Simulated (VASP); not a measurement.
Here is a VASP 6.6.1 calculation.

INCAR

```
ALGO = Normal
EDIFF = 1E-6
ENCUT = 600
GGA = PE
GGA_COMPAT = False
ISIF = 2
ISMEAR = 0
LASPH = True
LCHARG = False
LREAL = False
LWAVE = False
NBANDS = 11
NELM = 120
PREC = Accurate
SIGMA = 0.01
```

Contents of KPOINTS:

```
k-points
0
Gamma
  8 8 8
```

Contents of POSCAR:

```
MgS
1.0
    0.0000000000      2.8308768389      2.8308768389
    2.8308768389      0.0000000000      2.8308768389
    2.8308768389      2.8308768389      0.0000000000
Mg S
1 1
Direct
    0.0000000000      0.0000000000      0.0000000000
    0.2500000000      0.2500000000      0.2500000000
```

Potentials or basis: VASP PAW PBE potentials, release 64 (Mg, S).

Run with:

```bash
$ cat potpaw_PBE.64/Mg/POTCAR potpaw_PBE.64/S/POTCAR > POTCAR
$ mpirun -np 1 vasp_std > vasp.out
```

Predict the band gap on the k mesh.

3.46 eV, direct.

What does it give for the pressure?

1.0 GPa.

A k mesh can miss the band edges. A hybrid or GW would open this gap; PBE tends to underestimate it.

Time and hardware: the PBE single point behind this (2 atoms in its input) took 25 s on one MPI rank of Intel Xeon 8259CL. The host was shared with other jobs.
